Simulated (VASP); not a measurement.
Write the native input for VASP 6.6.1 that does the following.

```
Task                   : single point
Functional             : r2SCAN
Potentials or basis    : VASP PAW PBE potentials, release 64 (B_h, N_h)
Cutoff                 : 1460 eV
k mesh                 : 12 × 12 × 6
Occupations            : gaussian, width 0.02 eV
Spin                   : no spin polarisation
Dipole correction      : no
Further INCAR settings : ALGO = Normal; EDIFF = 1e-06; NBANDS = 16
```

BN:

```
B N
1.0
     2.51815    0.00000    0.00000
    -1.25907    2.18078    0.00000
     0.00000    0.00000    4.16563
B N
2 2
Direct
  0.66667 0.33333 0.99968
  0.33333 0.66667 0.49968
  0.66667 0.33333 0.62532
  0.33333 0.66667 0.12532
```

One way to write it, as run:

POSCAR

```
BN
1.0
    2.5181489056      0.0000000000      0.0000000000
   -1.2590744528      2.1807809228      0.0000000000
    0.0000000000      0.0000000000      4.1656339929
B N
2 2
Direct
    0.6666666667      0.3333333333      0.9996810283
    0.3333333333      0.6666666667      0.4996810283
    0.6666666667      0.3333333333      0.6253189717
    0.3333333333      0.6666666667      0.1253189717
```

INCAR.step1

```
SYSTEM = BN
PREC = Accurate ; ENCUT = 1460
ISMEAR = 0 ; SIGMA = 0.02
LREAL = .False. ; LASPH = .True.
NELM = 120 ; NBANDS = 16
GGA = PE ; ALGO = Normal
EDIFF = 1E-5 ; LWAVE = .True.
LCHARG = .False. ; GGA_COMPAT = .False.
```

INCAR.step2

```
SYSTEM = BN
PREC = Accurate ; ENCUT = 1460
EDIFF = 1E-6 ; ISMEAR = 0
SIGMA = 0.02 ; LREAL = .False.
LASPH = .True. ; NELM = 120
ALGO = Normal ; ISIF = 2
LWAVE = .False. ; LCHARG = .False.
METAGGA = R2SCAN ; LMIXTAU = .True.
NBANDS = 16 ; ISTART = 1
GGA_COMPAT = .False.
```

KPOINTS

```
Automatic mesh
0
Gamma
  12 12 6
  0 0 0
```

Potentials or basis: VASP PAW PBE potentials, release 64 (B_h, N_h).

Launch:

```sh
$ cat potpaw_PBE.64/B_h/POTCAR potpaw_PBE.64/N_h/POTCAR > POTCAR
$ cp INCAR.step1 INCAR
$ mpirun -np 1 vasp_std > vasp.out
$ cp INCAR.step2 INCAR
$ mpirun -np 1 vasp_std > vasp.out
```

It gave:

```yaml
Pressure: 12.1 GPa
Band_gap_on_the_k_mesh: 5.68 eV (least direct gap 9.15 eV)
```

Caveat: the cell stands under pressure; the PAW data sets were made with another functional, which shifts forces and pressure a little.

It took 4.1 min on 1 thread of Intel(R) Xeon(R) Platinum 8259CL CPU @ 2.50GHz (Skylake/Cascade Lake), on a shared host, peak memory 0.3 GiB.
